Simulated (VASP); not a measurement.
Input of a VASP 6.6.1 run:

The input INCAR:

```
PREC     = Accurate       # precision mode
ENCUT    = 520            # plane-wave cutoff, eV
EDIFF    = 1E-6           # SCF threshold, eV
ISMEAR   = 0              # smearing method
SIGMA    = 0.1            # smearing width, eV
LREAL    = F              # projectors in reciprocal space
LASPH    = T              # aspherical terms in the spheres
NELM     = 200            # most SCF steps
ALGO     = Normal         # electronic algorithm
ISIF     = 2              # what is computed and relaxed
LWAVE    = F              # write WAVECAR
LCHARG   = F              # write CHGCAR
ISPIN    = 2              # spin polarisation
MAGMOM   = 0 0 0 0 2      # initial moments
LORBIT   = 11             # projections on sites
LMAXMIX  = 4              # l up to which the mixer works
LDIPOL   = T            
IDIPOL   = 3            
DIPOL    = 0.5 0.5 0.329
GGA      = PS             # functional
NBANDS   = 34             # bands
GGA_COMPAT= F            
NELMDL   = -8
```

The input KPOINTS:

```
Automatic mesh
0
Gamma
  10 7 1
```

Contents of POSCAR:

```
Pt4C
1.0
    2.7704032196      0.0000000000      0.0000000000
    0.0000000000      3.9179418064      0.0000000000
    0.0000000000      0.0000000000     21.0969749094
Pt C
4 1
Direct
    0.5000000000      0.5000000000      0.1896006426
    0.0000000000      0.0000000000      0.2552594214
    0.5000000000      0.5000000000      0.3256256435
    0.0000000000      0.0000000000      0.3837979115
    0.0000000000      0.3333333333      0.4913962762
```

Potentials or basis: VASP PAW PBE potentials, release 64 (Pt, C).

Command:

```bash
$ cat potpaw_PBE.64/Pt/POTCAR potpaw_PBE.64/C/POTCAR > POTCAR
$ mpirun -np 1 vasp_std > vasp.out
```

(1) Predict the net moment.

(2) Predict the largest force.

(3) Estimate the site moments.

## Answers

(1) 0.30 μB per cell.

(2) 2.825 eV/Å.

(3) Pt -0.00, -0.04, -0.09 (each value once); C +0.23 μB.

Caveat: a moment this small can come from the mesh or the smearing; the PAW data sets were made with another functional, which shifts forces and pressure a little.

Timing: the PBEsol single point behind this (5 atoms in its input) took 29 min (wall time) on one MPI rank of Intel Xeon Platinum 8259CL (Skylake/Cascade Lake). The host was shared, so the time is rough.
